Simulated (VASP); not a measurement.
A run of VASP 6.6.1 is set up as follows.

Contents of POSCAR:

```
V
1.0
    2.5489289632      0.0000000000      0.0000000000
   -1.2744644816      2.2074372346      0.0000000000
    0.0000000000      0.0000000000      4.6169274465
V
2
Direct
    0.3333333333      0.6666666667      0.2500000000
    0.6666666667      0.3333333333      0.7500000000
```

The input INCAR.step1:

```
PREC = Accurate
ENCUT = 520
EDIFF = 1E-5
ISMEAR = -1
SIGMA = 0.05
LREAL = F
LASPH = T
NELM = 150
ALGO = Normal
ISIF = 2
LWAVE = T
LCHARG = F
ISPIN = 2
MAGMOM = 2 2
LORBIT = 11
LMAXMIX = 4
GGA = PE
NBANDS = 24
```

File INCAR.step2:

```
PREC = Accurate
ENCUT = 520
EDIFF = 1E-6
ISMEAR = -1
SIGMA = 0.05
LREAL = F
LASPH = T
NELM = 150
ALGO = Normal
ISIF = 2
LWAVE = F
LCHARG = F
ISPIN = 2
MAGMOM = 2 2
LORBIT = 11
LMAXMIX = 4
GGA = PS
LHFCALC = T
AEXX = 0.25
PRECFOCK = Normal
ISTART = 1
NBANDS = 24
```

The input KPOINTS:

```
regular mesh
0
Gamma
  6 6 3
```

Potentials or basis: VASP PAW PBE potentials, release 64 (V_sv).

Run with:

```bash
$ cat potpaw_PBE.64/V_sv/POTCAR > POTCAR
$ cp INCAR.step1 INCAR
$ mpirun -np 1 vasp_std > vasp.out
$ cp INCAR.step2 INCAR
$ mpirun -np 1 vasp_std > vasp.out
```

Question: Predict the site moments.

Answer: V +0.02 μB.

Question: Predict the pressure.

Answer: -0.2 GPa.

Stress tensor (GPa, compression positive):
```
-1.45  0.00  0.00
 0.00 -1.45  0.00
 0.00  0.00  2.20
```

Caveat: the k points lie up to 0.47 Å⁻¹ apart; the moments typed at the start vanished in this run; the PAW data sets were made with another functional, which shifts forces and pressure a little.

The VASP run behind this (2 atoms in its input) needed 52 min on one MPI rank of Intel Xeon Platinum 8488C (Sapphire Rapids). The host was shared, so the time is rough.
